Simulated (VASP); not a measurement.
Here is a VASP 6.6.1 calculation.

Contents of INCAR:

```
SYSTEM = Sn
  PREC = Accurate
  ENCUT = 400
  EDIFF = 1E-6
  ISMEAR = -1
  SIGMA = 0.02
  LREAL = .FALSE.
  LASPH = .TRUE.
  NELM = 120
  ALGO = Normal
  ISIF = 2
  LWAVE = .FALSE.
  LCHARG = .FALSE.
  LDIPOL = .TRUE.
  IDIPOL = 3
  DIPOL = 0.5 0.5 0.500
  GGA = PE
  NBANDS = 36
  GGA_COMPAT = .FALSE.
  NELMDL = -8
```

File KPOINTS:

```
regular mesh
0
G
  6 6 1
  0 0 0
```

Contents of POSCAR:

```
Sn
1.0
    4.7064645918      0.0000000000      0.0000000000
   -2.3532322959      4.0759178985      0.0000000000
    0.0000000000      0.0000000000     17.8035000000
Sn
4
Direct
    0.1666666667      0.3333333333      0.3636757943
    0.5000000000      1.0000000000      0.4160393476
    0.5000000000      1.0000000000      0.5839606246
    0.8333333333      0.6666666667      0.6363242341
```

Potentials or basis: VASP PAW PBE potentials, release 64 (Sn_d).

Command:

```bash
$ cat potpaw_PBE.64/Sn_d/POTCAR > POTCAR
$ mpirun -np 1 vasp_std > vasp.out
```

Problem. Estimate the band gap on the k mesh.

Solution. Zero (bands 28 and 29 overlap by 0.09 eV).

Forces on the atoms (eV/Å):
```
Sn   0.000  0.000 -0.003
Sn   0.000  0.000  0.001
Sn   0.000  0.000 -0.001
Sn   0.000  0.000  0.003
```

Caveat: spin-orbit coupling is left out, which moves the levels of the heavy elements.

The PBE single point behind this (4 atoms in its input) took 1.9 min of wall time on one MPI rank of Intel Xeon 8481C. The host was shared, so the time is rough.
